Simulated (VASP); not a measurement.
# ZrB2 (P6/mmm) in VASP: a series of runs

ZrB2 is run at these levels: revPBE, PBEsol+D3(BJ), PBE, PBE+D4; tasks: single point.

Everything below comes from runs of VASP 6.6.1. Logs are shortened: lines on timing, memory, paths and dates and some standing lists are left out, and cuts for length are marked.

## Step 1: The cell of the first run

The structure is hexagonal, space group P6/mmm (No. 191). Conventional cell: a = 3.145 Å, b = 3.145 Å, c = 3.496 Å, α = 90.00°, β = 90.00°, γ = 120.00°. Zr (site symmetry 6/mmm) has 12 B at 2.52 Å and 6 Zr at 3.15 Å within 3.3 Å. Within 2.4 Å of B (site symmetry -6m2) lie 3 B at 1.82 Å.

## Step 2: Single point, revPBE (volume scaled by 0.96)

File INCAR:

```
  PREC = Accurate
  ENCUT = 520
  EDIFF = 1E-6
  ISMEAR = 0
  SIGMA = 0.05
  LREAL = False
  LASPH = True
  NELM = 80
  ALGO = Normal
  ISIF = 2
  LWAVE = False
  LCHARG = False
  GGA = RE
  NBANDS = 16
```

File KPOINTS:

```
Automatic mesh
0
Gamma
  8 8 8
```

File POSCAR:

```
ZrB2
1.0
    3.1450047443      0.0000000000      0.0000000000
   -1.5725023721      2.7236540036      0.0000000000
    0.0000000000      0.0000000000      3.4958550015
Zr B
1 2
Direct
    0.0000000000      0.0000000000      0.0000000000
    0.3333333333      0.6666666667      0.5000000000
    0.6666666667      0.3333333333      0.5000000000
```

Potentials or basis: VASP PAW PBE potentials, release 64 (Zr_sv, B).

Command:

```bash
cat potpaw_PBE.64/Zr_sv/POTCAR potpaw_PBE.64/B/POTCAR > POTCAR
mpirun -np 1 vasp_std > vasp.out
```

OUTCAR:

```text
PREC = Accurate
   ENCUT = 520
   EDIFF = 1E-6
   ISMEAR = 0
   LREAL = False
   LASPH = True
   NELM = 80
   ISIF = 2
   GGA = RE

 ion  position               nearest neighbor table
   1  0.000  0.000  0.000-   2 2.52   3 2.52   2 2.52   3 2.52   2 2.52   2 2.52   3 2.52   3 2.52
                             3 2.52   3 2.52   2 2.52   2 2.52
   2  0.333  0.667  0.500-   3 1.82   3 1.82   3 1.82   1 2.52   1 2.52   1 2.52   1 2.52   1 2.52
                             1 2.52
   3  0.667  0.333  0.500-   2 1.82   2 1.82   2 1.82   1 2.52   1 2.52   1 2.52   1 2.52   1 2.52
                             1 2.52

  LATTYP: Found a hexagonal cell.
 ALAT       =     3.1450047443
 C/A-ratio  =     1.1115579421

  Lattice vectors:

 A1 = (   3.1450047443,   0.0000000000,   0.0000000000)
 A2 = (  -1.5725023721,   2.7236540036,   0.0000000000)
 A3 = (   0.0000000000,   0.0000000000,   3.4958550015)

Analysis of symmetry for initial positions (statically):
=====================================================================
 Subroutine PRICEL returns:
 Original cell was already a primitive cell.

 Routine SETGRP: Setting up the symmetry group for a
 hexagonal supercell.

 Subroutine GETGRP returns: Found 24 space group operations
 (whereof 24 operations were pure point group operations)
 out of a pool of 24 trial point group operations.

The static configuration has the point symmetry D_6h.

Analysis of symmetry for dynamics (positions and initial velocities):
=====================================================================
 Subroutine PRICEL returns:
 Original cell was already a primitive cell.

 Routine SETGRP: Setting up the symmetry group for a
 hexagonal supercell.

 Subroutine GETGRP returns: Found 24 space group operations
 (whereof 24 operations were pure point group operations)
 out of a pool of 24 trial point group operations.

The dynamic configuration has the point symmetry D_6h.

 Subroutine INISYM returns: Found 24 space group operations
 (whereof 24 operations are pure point group operations),
 and found     1 'primitive' translations

----------------------------------------------------------------------------------------

                                     Primitive cell

  volume of cell :      29.9452

  direct lattice vectors                    reciprocal lattice vectors
     3.145004744  0.000000000  0.000000000     0.317964544  0.183576915  0.000000000
    -1.572502372  2.723654004  0.000000000     0.000000000  0.367153830  0.000000000
     0.000000000  0.000000000  3.495855001     0.000000000  0.000000000  0.286053054

  length of vectors
     3.145004744  3.145004744  3.495855001     0.367153830  0.367153830  0.286053054

  position of ions in fractional coordinates (direct lattice)
     0.000000000  0.000000000  0.000000000
     0.333333333  0.666666667  0.500000000
     0.666666667  0.333333333  0.500000000

  ion indices of the primitive-cell ions
   primitive index   ion index
                 1           1
                 2           2
                 3           3

----------------------------------------------------------------------------------------

 KPOINTS: Automatic mesh

Automatic generation of k-mesh.
 Grid dimensions read from file:
 generate k-points for:    8    8    8

 Generating k-lattice:

  Cartesian coordinates                     Fractional coordinates (reciprocal lattice)
     0.039745568  0.022947114  0.000000000     0.125000000 -0.000000000  0.000000000
     0.000000000  0.045894229  0.000000000     0.000000000  0.125000000  0.000000000
     0.000000000  0.000000000  0.035756632     0.000000000  0.000000000  0.125000000

  Length of vectors
     0.045894229  0.045894229  0.035756632

  Shift w.r.t. Gamma in fractional coordinates (k-lattice)
     0.000000000  0.000000000  0.000000000

 Subroutine IBZKPT returns following result:
 ===========================================

 Found     50 irreducible k-points:

 Following reciprocal coordinates:
            Coordinates               Weight
  0.000000  0.000000  0.000000      1.000000
  0.125000  0.000000  0.000000      6.000000
  0.250000  0.000000  0.000000      6.000000
  0.375000  0.000000  0.000000      6.000000
  0.500000  0.000000  0.000000      3.000000
  0.125000  0.125000  0.000000      6.000000
[... 16 lines left out ...]
  0.250000  0.000000  0.250000     12.000000
  0.375000  0.000000  0.250000     12.000000
 [... further k-points ...]
   k-points           NKPTS =     50   k-points in BZ     NKDIM =     50   number of bands    NBANDS=     16
   number of dos      NEDOS =    301   number of ions     NIONS =      3
   total plane-waves  NPLWV =  16128
   dimension x,y,z NGX =    24 NGY =   24 NGZ =   28
   dimension x,y,z NGXF=    48 NGYF=   48 NGZF=   56
   ions per type =               1   2
   NGX,Y,Z   is equivalent  to a cutoff of  12.69, 12.69, 13.32 a.u.
   NGXF,Y,Z  is equivalent  to a cutoff of  25.37, 25.37, 26.63 a.u.
 SYSTEM =  unknown system
   PREC   = accura    normal or accurate (medium, high low for compatibility)
   ISTART =      0    job   : 0-new  1-cont  2-samecut
   ICHARG =      2    charge: 1-file 2-atom 10-const
   ISPIN  =      1    spin polarized calculation?
   LNONCOLLINEAR =      F non collinear calculations
   LSORBIT =      F    spin-orbit coupling
   LASPH  =      T    aspherical Exc in radial PAW
   ENCUT  =  520.0 eV  38.22 Ry    6.18 a.u.   5.85  5.85  6.50*2*pi/ulx,y,z
   NELM   =     80;   NELMIN=  2; NELMDL= -5     # of ELM steps
   EDIFF  = 0.1E-05   stopping-criterion for ELM
   LREAL  =      F    real-space projection
   EDIFFG = 0.1E-04   stopping-criterion for IOM
   NSW    =      0    number of steps for IOM
   IBRION =     -1    ionic relax: 0-MD 1-quasi-New 2-CG
   NFREE  =      0    steps in history (QN), initial steepest desc. (CG)
   ISIF   =      2    stress and relaxation
   ISYM   =      2    0-nonsym 1-usesym 2-fastsym
   POTIM  = 0.5000    time-step for ionic-motion
   TEBEG  =    0.0;   TEEND  =   0.0 temperature during run
   PSTRESS=    0.0 pullay stress
   NELECT =      18.0000    total number of electrons
   NUPDOWN=      -1.0000    fix difference up-down
   EMIN   =  10.00;   EMAX   =-10.00  energy-range for DOS
   EFERMI =   0.00;   METHOD = LEGACY
   ISMEAR =     0;   SIGMA  =   0.05  broadening in eV -4-tet -1-fermi 0-gaus
   EFERMI_NEDOS =   21; number of points for ismear=-14 and -15
   IALGO  =     38    algorithm
   IMIX   =      4    mixing-type and parameters
     AMIX     =   0.40;   BMIX     =  1.00
     AMIX_MAG =   1.60;   BMIX_MAG =  1.00
  volume/ion in A,a.u.               =       9.98        67.36
  Fermi-wavevector in a.u.,A,eV,Ry     =   1.381625  2.610892 25.971985  1.908887
  Thomas-Fermi vector in A             =   2.506392
   LORBIT       =      0    0 simple, 1 ext, 2 COOP (PROOUT), +10 PAW based schemes
   GGA     = RE    functional components
   LHFCALC =     F    Hartree Fock is set to
   AEXX    =    0.0000 exact exchange contribution
   IVDW    =     0    specifies the selected vdW correction
   LEPSILON=     F    determine dielectric tensor
   LRPA    =     F    only Hartree local field effects (RPA)
 non-spin polarized calculation
 Gauss-broadening in eV      SIGMA  =   0.05
  energy-cutoff  :      520.00
  volume of cell :       29.95
 maximum number of plane-waves:       816
 NGX is ok and might be reduce to    24
   NGX = 11   NGY = 11   NGZ = 13

 number of electron      18.0000000 magnetization

 Free energy of the ion-electron system (eV)
  ---------------------------------------------------
  ext. energy  EPLUGINS =         0.00000000
  ---------------------------------------------------
  free energy    TOTEN  =       -24.07720147 eV

  energy without entropy =      -24.07654456  energy(sigma->0) =      -24.07687301

 E-fermi :  10.8321     XC(G=0): -12.5384

 val. band max:       10.7292586615   @ k =   0.1250   0.0000   0.3750
 cond. band min:      10.8394017470   @ k =   0.1250   0.1250   0.2500
 fundamental gap:      0.1101430854
 Fermi energy:        10.8321259665

 k-point     1 :       0.0000    0.0000    0.0000
  band No.  band energies     occupation
      1     -37.6603      2.00000
      2     -15.8672      2.00000
      3     -15.2702      2.00000
      4     -15.2702      2.00000
      5      -2.0046      2.00000
      6       8.1922      2.00000
[... 8 lines left out ...]
     15      16.1192      0.00000
     16      16.1192      0.00000

 k-point     2 :       0.1250    0.0000    0.0000
  band No.  band energies     occupation
      1     -37.6417      2.00000
      2     -15.8397      2.00000
      3     -15.4300      2.00000
      4     -15.3048      2.00000
      5      -1.6872      2.00000
      6       7.3386      2.00000
[... 8 lines left out ...]
     15      17.1334      0.00000
     16      17.8348      0.00000

 k-point     3 :       0.2500    0.0000    0.0000
  band No.  band energies     occupation
      1     -37.5964      2.00000
      2     -15.7986      2.00000
      3     -15.7726      2.00000
      4     -15.3871      2.00000
      5      -0.8125      2.00000
      6       5.6332      2.00000
[... 8 lines left out ...]
     15      18.2423      0.00000
     16      19.8735      0.00000

 k-point     4 :       0.3750    0.0000    0.0000
  band No.  band energies     occupation
      1     -37.5506      2.00000
      2     -16.1467      2.00000
      3     -15.7046      2.00000
      4     -15.4679      2.00000
      5       0.4640      2.00000
      6       3.8201      2.00000
[... 8 lines left out ...]
     15      20.0693      0.00000
     16      20.5913      0.00000

 k-point     5 :       0.5000    0.0000    0.0000
  band No.  band energies     occupation
      1     -37.5315      2.00000
      2     -16.2856      2.00000
      3     -15.6762      2.00000
      4     -15.5009      2.00000
      5       1.7868      2.00000
      6       2.3197      2.00000
[... 8 lines left out ...]
     15      18.8816      0.00000
     16      21.2198      0.00000

 k-point     6 :       0.1250    0.1250    0.0000
  band No.  band energies     occupation
      1     -37.6097      2.00000
      2     -15.7924      2.00000
      3     -15.6754      2.00000
      4     -15.3818      2.00000
      5      -1.0905      2.00000
      6       6.2577      2.00000
[... 8 lines left out ...]
     15      17.9124      0.00000
     16      18.5816      0.00000

 k-point     7 :       0.2500    0.1250    0.0000
  band No.  band energies     occupation
      1     -37.5641      2.00000
      2     -15.9937      2.00000
      3     -15.7247      2.00000
      4     -15.5031      2.00000
      5      -0.0090      2.00000
      6       4.7629      2.00000
[... 8 lines left out ...]
     15      18.5984      0.00000
     16      20.5403      0.00000

 k-point     8 :       0.3750    0.1250    0.0000
  band No.  band energies     occupation
      1     -37.5315      2.00000
      2     -16.2083      2.00000
      3     -15.6763      2.00000
      4     -15.5889      2.00000
      5       1.4091      2.00000
      6       3.0938      2.00000
[... 8 lines left out ...]
     15      20.1025      0.00000
     16      20.5712      0.00000

 k-point     9 :       0.2500    0.2500    0.0000
  band No.  band energies     occupation
      1     -37.5315      2.00000
      2     -16.0990      2.00000
      3     -15.7089      2.00000
      4     -15.6764      2.00000
      5       1.2290      2.00000
      6       3.9913      2.00000
[... 8 lines left out ...]
     15      19.6564      0.00000
     16      21.3074      0.00000
[... 172 lines left out ...]
 k-point    19 :       0.2500    0.2500    0.1250
  band No.  band energies     occupation
      1     -37.5285      2.00000
      2     -16.0895      2.00000
      3     -15.7261      2.00000
      4     -15.7014      2.00000
      5       1.2461      2.00000
      6       3.9208      2.00000
[... 8 lines left out ...]
     15      20.5618      0.00000
     16      21.5656      0.00000

 k-point    20 :       0.3750    0.2500    0.1250
  band No.  band energies     occupation
      1     -37.5150      2.00000
      2     -16.0954      2.00000
      3     -15.8232      2.00000
      4     -15.7047      2.00000
      5       2.5009      2.00000
      6       2.8008      2.00000
[... 8 lines left out ...]
     15      21.6124      0.00000
     16      22.0638      0.00000

 k-point    21 :       0.0000    0.0000    0.2500
  band No.  band energies     occupation
      1     -37.6491      2.00000
      2     -16.0769      2.00000
      3     -15.2557      2.00000
      4     -15.2557      2.00000
      5      -1.1191      2.00000
      6       5.6640      2.00000
[... 8 lines left out ...]
     15      18.6156      0.00000
     16      19.6920      0.00000

 k-point    22 :       0.1250    0.0000    0.2500
  band No.  band energies     occupation
      1     -37.6306      2.00000
      2     -16.0438      2.00000
      3     -15.4109      2.00000
      4     -15.2891      2.00000
      5      -0.8801      2.00000
      6       5.8746      2.00000
[... 8 lines left out ...]
     15      18.2366      0.00000
     16      19.5034      0.00000

 k-point    23 :       0.2500    0.0000    0.2500
  band No.  band energies     occupation
      1     -37.5856      2.00000
      2     -15.9640      2.00000
      3     -15.7695      2.00000
      4     -15.3689      2.00000
      5      -0.2382      2.00000
      6       5.3916      2.00000
[... 8 lines left out ...]
     15      19.1844      0.00000
     16      20.6470      0.00000

 k-point    24 :       0.3750    0.0000    0.2500
  band No.  band energies     occupation
      1     -37.5402      2.00000
      2     -16.1137      2.00000
      3     -15.8780      2.00000
      4     -15.4473      2.00000
      5       0.6709      2.00000
      6       3.6989      2.00000
[... 8 lines left out ...]
     15      19.3428      0.00000
     16      22.7451      0.00000

 [... further k-points ...]
[... 5 lines left out ...]
  --------------------------------------------------------------------------------------
  -------------------------------------------------------------------------------------
  Total        1.9255595      1.9255595      1.9396282      0.0000000      0.0000000      0.0000000
  in kB      103.0245835    103.0245835    103.7773104      0.0000000      0.0000000      0.0000000
  external PRESSURE =     103.2754925 kB  Pullay stress =       0.0000000 kB

 VOLUME and BASIS-vectors are now :
 -----------------------------------------------------------------------------
  energy-cutoff  :      520.00
  volume of cell :       29.95
      direct lattice vectors                 reciprocal lattice vectors
     3.145004744  0.000000000  0.000000000     0.317964544  0.183576915  0.000000000
    -1.572502372  2.723654004  0.000000000     0.000000000  0.367153830  0.000000000
     0.000000000  0.000000000  3.495855001     0.000000000  0.000000000  0.286053054

 POSITION                                       TOTAL-FORCE (eV/Angst)
 -----------------------------------------------------------------------------------
      0.00000      0.00000      0.00000         0.000000     -0.000000      0.000000
     -0.00000      1.81577      1.74793         0.000000     -0.000000      0.000000
      1.57250      0.90788      1.74793        -0.000000      0.000000      0.000000
 -----------------------------------------------------------------------------------
    total drift:                               -0.000000      0.000000      0.000000

  FREE ENERGIE OF THE ION-ELECTRON SYSTEM (eV)
  ---------------------------------------------------
  free  energy   TOTEN  =       -24.0772014685 eV

  energy  without entropy=      -24.0765445580  energy(sigma->0) =      -24.07687301
```

Wall time 14 s (1 thread of AMD EPYC 9R45 (Zen 5), shared host); peak memory 0.13 GiB.

What came out:

```
Free energy            : -24.0772 eV
Pressure               : 10.3 GPa
Band gap on the k mesh : zero (band 9 reaches 11.46 eV, above the bottom of band 10 at 10.84 eV)
```

Stress tensor (GPa, compression positive):
```
10.30  0.00  0.00
 0.00 10.30  0.00
 0.00  0.00 10.38
```

Levels at points of the mesh, in eV from the Fermi level:
| k point | band 5 | band 6 | band 7 | band 8 | band 9 | band 10 | band 11 | band 12 | band 13 | band 14 |
| --- | --- | --- | --- | --- | --- | --- | --- | --- | --- | --- |
| (0.00, 0.00, 0.00) | -12.84 | -2.64 | -2.64 | -2.57 | -2.26 | 3.58 | 3.58 | 4.41 | 4.41 | 5.03 |
| (0.50, 0.00, 0.00) | -9.05 | -8.51 | -3.92 | -3.04 | -2.70 | 2.35 | 2.44 | 5.15 | 5.24 | 6.75 |
| (0.00, 0.00, 0.50) | -10.70 | -6.98 | -0.93 | -0.93 | 0.37 | 0.37 | 0.87 | 0.87 | 2.01 | 5.16 |
| (0.50, 0.00, 0.50) | -10.04 | -6.99 | -4.66 | -4.16 | -1.90 | 3.98 | 4.23 | 5.54 | 6.57 | 6.78 |

Caveat: the PAW data sets were made with another functional, which shifts forces and pressure a little.

(Part 1 of 2 ends here.)
